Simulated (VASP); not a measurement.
# LaNb2F3 (P-3m1) in VASP: further runs, part 2 of 2

VASP 6.6.1.

### 3 Single point, PBE

This run uses another cell than the first one, of 19.79 Å³/atom.

Input file INCAR:

```
  PREC = Accurate
  ENCUT = 520
  EDIFF = 1E-7
  ISMEAR = 0
  SIGMA = 0.1
  LREAL = False
  LASPH = True
  NELM = 80
  ALGO = Normal
  ISIF = 2
  LWAVE = False
  LCHARG = True
  GGA = PE
  LELF = True
  LVHAR = True
  NBANDS = 38
```

Input file KPOINTS:

```
Automatic mesh
0
Gamma
  6 6 2
```

Input file POSCAR:

```
LaNb2F3
1.0
    3.9949695998      0.0000000000      0.0000000000
   -1.9974847999      3.4597451607      0.0000000000
    0.0000000000      0.0000000000      8.5905442859
La Nb F
1 2 3
Direct
    0.0000000000      0.0000000000      0.0000000000
    0.3333333333      0.6666666667      0.5876991117
    0.6666666667      0.3333333333      0.4123008883
    0.3333333333      0.6666666667      0.0669992883
    0.6666666667      0.3333333333      0.9330007117
    0.0000000000      0.0000000000      0.5000000000
```

Potentials or basis: VASP PAW PBE potentials, release 64 (La, Nb_sv, F).

Started as:

```console
$ cat potpaw_PBE.64/La/POTCAR potpaw_PBE.64/Nb_sv/POTCAR potpaw_PBE.64/F/POTCAR > POTCAR
$ mpirun -np 1 vasp_std > vasp.out
```

OUTCAR:

```text
PREC = Accurate
   ENCUT = 520
   EDIFF = 1E-7
   ISMEAR = 0
   LREAL = False
   LASPH = True
   NELM = 80
   ISIF = 2
   GGA = PE

 ion  position               nearest neighbor table
   1  0.000  0.000  0.000-   4 2.38   5 2.38   4 2.38   5 2.38   5 2.38   4 2.38
   2  0.333  0.667  0.588-   6 2.43   6 2.43   6 2.43   3 2.76   3 2.76   3 2.76
   3  0.667  0.333  0.412-   6 2.43   6 2.43   6 2.43   2 2.76   2 2.76   2 2.76
   4  0.333  0.667  0.067-   1 2.38   1 2.38   1 2.38
   5  0.667  0.333  0.933-   1 2.38   1 2.38   1 2.38
   6  0.000  0.000  0.500-   2 2.43   3 2.43   2 2.43   3 2.43   3 2.43   2 2.43

  LATTYP: Found a hexagonal cell.
 ALAT       =     3.9949695998
 C/A-ratio  =     2.1503403396

  Lattice vectors:

 A1 = (   3.9949695998,   0.0000000000,   0.0000000000)
 A2 = (  -1.9974847999,   3.4597451607,   0.0000000000)
 A3 = (   0.0000000000,   0.0000000000,   8.5905442859)

Analysis of symmetry for initial positions (statically):
[... 169 lines left out ...]
  energy without entropy =      -39.25692721  energy(sigma->0) =      -39.26878420

 E-fermi :   6.7998     XC(G=0):  -9.8512

 val. band max:        6.7689997754   @ k =   0.5000  -0.0000   0.0000
 cond. band min:       6.8779730383   @ k =   0.3333   0.3333   0.5000
 fundamental gap:      0.1089732629
 Fermi energy:         6.7998456939

 k-point     1 :       0.0000    0.0000    0.0000
  band No.  band energies     occupation
      1     -48.4686      2.00000
      2     -48.2329      2.00000
      3     -27.2166      2.00000
      4     -24.7257      2.00000
      5     -24.7257      2.00000
      6     -24.5440      2.00000
[... 563 lines left out ...]
     37       8.0489      0.00000
     38       8.4055      0.00000

------------------------ aborting loop because EDIFF is reached ----------------------------------------

  FORCE on cell =-STRESS in cart. coord.  units (eV):
  Direction    XX          YY          ZZ          XY          YZ          ZX
  --------------------------------------------------------------------------------------
  -------------------------------------------------------------------------------------
  Total       -0.1778684     -0.1778684     -0.1546554      0.0000000     -0.0000000     -0.0000000
  in kB       -2.4001093     -2.4001093     -2.0868802      0.0000000     -0.0000000     -0.0000000
  external PRESSURE =      -2.2956996 kB  Pullay stress =       0.0000000 kB

 VOLUME and BASIS-vectors are now :
 -----------------------------------------------------------------------------
  energy-cutoff  :      520.00
  volume of cell :      118.73
      direct lattice vectors                 reciprocal lattice vectors
     3.994969600  0.000000000  0.000000000     0.250314796  0.144519315  0.000000000
    -1.997484800  3.459745161  0.000000000     0.000000000  0.289038630  0.000000000
     0.000000000  0.000000000  8.590544286     0.000000000  0.000000000  0.116407060

 POSITION                                       TOTAL-FORCE (eV/Angst)
 -----------------------------------------------------------------------------------
      0.00000      0.00000      0.00000         0.000000      0.000000      0.000000
     -0.00000      2.30650      5.04866         0.000000     -0.000000     -0.002209
      1.99748      1.15325      3.54189         0.000000      0.000000      0.002209
     -0.00000      2.30650      0.57556        -0.000000      0.000000     -0.015067
      1.99748      1.15325      8.01498        -0.000000     -0.000000      0.015067
      0.00000      0.00000      4.29527         0.000000      0.000000      0.000000
 -----------------------------------------------------------------------------------
    total drift:                                0.000000      0.000000     -0.000000

  FREE ENERGIE OF THE ION-ELECTRON SYSTEM (eV)
  ---------------------------------------------------
  free  energy   TOTEN  =       -39.2806412000 eV

  energy  without entropy=      -39.2569272097  energy(sigma->0) =      -39.26878420
```

stdout:

```text
POSCAR found type information on POSCAR LaNbF
 POSCAR found :  3 types and       6 ions
 scaLAPACK will be used
 LDA part: xc-table for (Slater+PW92), standard interpolation
 POSCAR, INCAR and KPOINTS ok, starting setup
 FFT: planning ... GRIDC
 FFT: planning ... GRID_SOFT
 FFT: planning ... GRID
 WAVECAR not read
 entering main loop
```

It took 74 s on 1 thread of Intel Xeon Platinum 8559C (Emerald Rapids), shared host; peak memory 0.27 GiB.

What came out:

| Quantity | Value |
| --- | --- |
| Free energy | -39.2806 eV |
| Pressure | -0.2 GPa |
| Largest force | 0.015 eV/Å |
| Band gap on the k mesh | zero (bands 29 and 30 overlap by 0.32 eV) |

Forces on the atoms (eV/Å):
```
La   0.000  0.000  0.000
Nb   0.000  0.000 -0.002
Nb   0.000  0.000  0.002
F    0.000  0.000 -0.015
F    0.000  0.000  0.015
F    0.000  0.000  0.000
```

Caveat: the k points lie up to 0.37 Å⁻¹ apart; spin-orbit coupling is left out, which moves the levels of the heavy elements.

The gap in the log of VASP goes by the Fermi energy; the results here count the filled bands.